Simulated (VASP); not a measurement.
# GaP (F-43m) in VASP: further runs, part 2 of 2

VASP 6.6.1. Earlier steps stand in the parts before.

**3. Single point, r2SCAN**

POSCAR

```
GaP
1.0
    0.0000000000      2.7257815338      2.7257815338
    2.7257815338      0.0000000000      2.7257815338
    2.7257815338      2.7257815338      0.0000000000
Ga P
1 1
Direct
    0.0000000000      0.0000000000      0.0000000000
    0.2500000000      0.2500000000      0.2500000000
```

INCAR.step1

```
PREC     = Accurate       # precision mode
ENCUT    = 550            # plane-wave cutoff, eV
ISMEAR   = 0              # smearing method
SIGMA    = 0.02           # smearing width, eV
LREAL    = False          # projectors in reciprocal space
LASPH    = True           # aspherical terms in the spheres
NELM     = 120            # most SCF steps
NBANDS   = 16             # bands
GGA      = PE             # functional
ALGO     = Normal         # electronic algorithm
EDIFF    = 1E-5           # SCF threshold, eV
LWAVE    = True           # write WAVECAR
LCHARG   = False          # write CHGCAR
GGA_COMPAT= False
```

INCAR.step2

```
PREC     = Accurate       # precision mode
ENCUT    = 550            # plane-wave cutoff, eV
EDIFF    = 1E-6           # SCF threshold, eV
ISMEAR   = 0              # smearing method
SIGMA    = 0.02           # smearing width, eV
LREAL    = False          # projectors in reciprocal space
LASPH    = True           # aspherical terms in the spheres
NELM     = 120            # most SCF steps
ALGO     = Normal         # electronic algorithm
ISIF     = 2              # what is computed and relaxed
LWAVE    = False          # write WAVECAR
LCHARG   = True           # write CHGCAR
METAGGA  = R2SCAN         # meta-GGA
LMIXTAU  = True         
LELF     = True           # ELF
LVHAR    = True         
NBANDS   = 16             # bands
ISTART   = 1            
GGA_COMPAT= False
```

KPOINTS

```
Automatic mesh
0
Gamma
  8 8 8
```

Potentials or basis: VASP PAW PBE potentials, release 64 (Ga_d, P).

The run is started by

```sh
cat potpaw_PBE.64/Ga_d/POTCAR potpaw_PBE.64/P/POTCAR > POTCAR
cp INCAR.step1 INCAR
mpirun -np 1 vasp_std > vasp.out
cp INCAR.step2 INCAR
mpirun -np 1 vasp_std > vasp.out
```

OUTCAR:

```text
PREC = Accurate
   ENCUT = 550
   EDIFF = 1E-6
   ISMEAR = 0
   LREAL = False
   LASPH = True
   NELM = 120
   ISIF = 2
   METAGGA = R2SCAN
   ISTART = 1

 ion  position               nearest neighbor table
   1  0.000  0.000  0.000-   2 2.36   2 2.36   2 2.36   2 2.36
   2  0.250  0.250  0.250-   1 2.36   1 2.36   1 2.36   1 2.36

  LATTYP: Found a face centered cubic cell.
 ALAT       =     5.4515630676

  Lattice vectors:

 A1 = (   0.0000000000,   2.7257815338,   2.7257815338)
 A2 = (   2.7257815338,   0.0000000000,   2.7257815338)
 A3 = (   2.7257815338,   2.7257815338,   0.0000000000)

Analysis of symmetry for initial positions (statically):
=====================================================================
 Subroutine PRICEL returns:
 Original cell was already a primitive cell.

 Routine SETGRP: Setting up the symmetry group for a
 face centered cubic supercell.

 Subroutine GETGRP returns: Found 24 space group operations
 (whereof 24 operations were pure point group operations)
 out of a pool of 48 trial point group operations.

The static configuration has the point symmetry T_d .
[... 156 lines left out ...]
  ext. energy  EPLUGINS =         0.00000000
  ---------------------------------------------------
  free energy    TOTEN  =       -21.46300826 eV

  energy without entropy =      -21.46300826  energy(sigma->0) =      -21.46300826

 E-fermi :   4.5553     XC(G=0): -10.5460

 val. band max:        4.4560213259   @ k =   0.0000   0.0000   0.0000
 cond. band min:       6.3591982708   @ k =   0.3750   0.3750   0.0000
 fundamental gap:      1.9031769449
 Fermi energy:         4.5553154932

 k-point     1 :       0.0000    0.0000    0.0000
  band No.  band energies     occupation
      1     -10.5324      2.00000
      2     -10.5324      2.00000
      3     -10.5324      2.00000
      4     -10.4189      2.00000
      5     -10.4189      2.00000
      6      -8.5609      2.00000
[... 433 lines left out ...]
      3     -10.4859      2.00000
      4     -10.4244      2.00000
      5     -10.4112      2.00000
      6      -5.9788      2.00000
[... 8 lines left out ...]
     15      17.1227      0.00000
     16      17.7033      0.00000

 [... further k-points ...]
[... 5 lines left out ...]
  --------------------------------------------------------------------------------------
  -------------------------------------------------------------------------------------
  Total       -0.0185229     -0.0185229     -0.0185229      0.0000000      0.0000000      0.0000000
  in kB       -0.7326818     -0.7326818     -0.7326818      0.0000000      0.0000000      0.0000000
  external PRESSURE =      -0.7326818 kB  Pullay stress =       0.0000000 kB

 VOLUME and BASIS-vectors are now :
 -----------------------------------------------------------------------------
  energy-cutoff  :      550.00
  volume of cell :       40.50
      direct lattice vectors                 reciprocal lattice vectors
     0.000000000  2.725781534  2.725781534    -0.183433630  0.183433630  0.183433630
     2.725781534  0.000000000  2.725781534     0.183433630 -0.183433630  0.183433630
     2.725781534  2.725781534  0.000000000     0.183433630  0.183433630 -0.183433630

 POSITION                                       TOTAL-FORCE (eV/Angst)
 -----------------------------------------------------------------------------------
      0.00000      0.00000      0.00000         0.000000     -0.000000     -0.000000
      1.36289      1.36289      1.36289        -0.000000      0.000000      0.000000
 -----------------------------------------------------------------------------------
    total drift:                               -0.000002     -0.000002     -0.000002

  FREE ENERGIE OF THE ION-ELECTRON SYSTEM (eV)
  ---------------------------------------------------
  free  energy   TOTEN  =       -21.4630082593 eV

  energy  without entropy=      -21.4630082593  energy(sigma->0) =      -21.46300826
```

OUTCAR.step1:

```text
PREC = Accurate
   ENCUT = 550
   ISMEAR = 0
   LREAL = False
   LASPH = True
[... 678 lines left out ...]
      0.00000      0.00000      0.00000         0.000000      0.000000      0.000000
      1.36289      1.36289      1.36289        -0.000000     -0.000000     -0.000000
 -----------------------------------------------------------------------------------
    total drift:                                0.000000      0.000000      0.000000

  FREE ENERGIE OF THE ION-ELECTRON SYSTEM (eV)
  ---------------------------------------------------
  free  energy   TOTEN  =        -9.1164374643 eV

  energy  without entropy=       -9.1164374643  energy(sigma->0) =       -9.11643746
```

OSZICAR.step1:

```text
N       E                     dE             d eps       ncg     rms          rms(c)
DAV:   1     0.855866980395E+02    0.85587E+02   -0.93192E+03   960   0.169E+03
DAV:   2    -0.259613387252E+01   -0.88183E+02   -0.82973E+02  1056   0.326E+02
DAV:   3    -0.927244181089E+01   -0.66763E+01   -0.66523E+01  1200   0.673E+01
DAV:   4    -0.938355602561E+01   -0.11111E+00   -0.11110E+00  1080   0.943E+00
DAV:   5    -0.938569363383E+01   -0.21376E-02   -0.21375E-02  1224   0.116E+00    0.425E+00
DAV:   6    -0.914277672593E+01    0.24292E+00   -0.37770E-01  1408   0.105E+01    0.281E+00
DAV:   7    -0.911560442006E+01    0.27172E-01   -0.94759E-02  1264   0.207E+00    0.112E+00
DAV:   8    -0.911589905139E+01   -0.29463E-03   -0.13314E-02  1072   0.140E+00    0.196E-01
DAV:   9    -0.911629600156E+01   -0.39695E-03   -0.13170E-03  1200   0.498E-01    0.793E-02
DAV:  10    -0.911636726803E+01   -0.71266E-04   -0.11009E-04  1416   0.117E-01    0.385E-02
DAV:  11    -0.911643777961E+01   -0.70512E-04   -0.95507E-05  1112   0.797E-02    0.487E-03
DAV:  12    -0.911643746427E+01    0.31534E-06   -0.23248E-06   800   0.206E-02
   1 F= -.91164375E+01 E0= -.91164375E+01  d E =-.751330E-20
```

It took 2.5 min on 1 thread of Intel Xeon (Emerald Rapids), shared host; peak memory 0.18 GiB.

Results:

```yaml
Free_energy: -21.4630 eV
Pressure: -0.1 GPa
Band_gap_on_the_k_mesh: 1.90 eV (least direct gap 2.34 eV)
```

Levels at points of the mesh, in eV from the valence-band top:
```tsv
k point	band 5	band 6	band 7	band 8	band 9	band 10	band 11	band 12	band 13	band 14
(0.00, 0.00, 0.00)	-14.87	-13.02	0.00	0.00	0.00	2.34	4.19	4.19	4.19	9.46
(0.50, 0.00, 0.00)	-14.87	-10.86	-6.84	-1.17	-1.17	2.04	5.06	5.06	8.83	11.64
(0.50, 0.50, 0.00)	-14.85	-9.92	-6.95	-2.80	-2.80	1.91	2.10	11.35	11.35	12.00
```

Caveat: the PAW data sets were made with another functional, which shifts forces and pressure a little. A k mesh can miss the band edges.
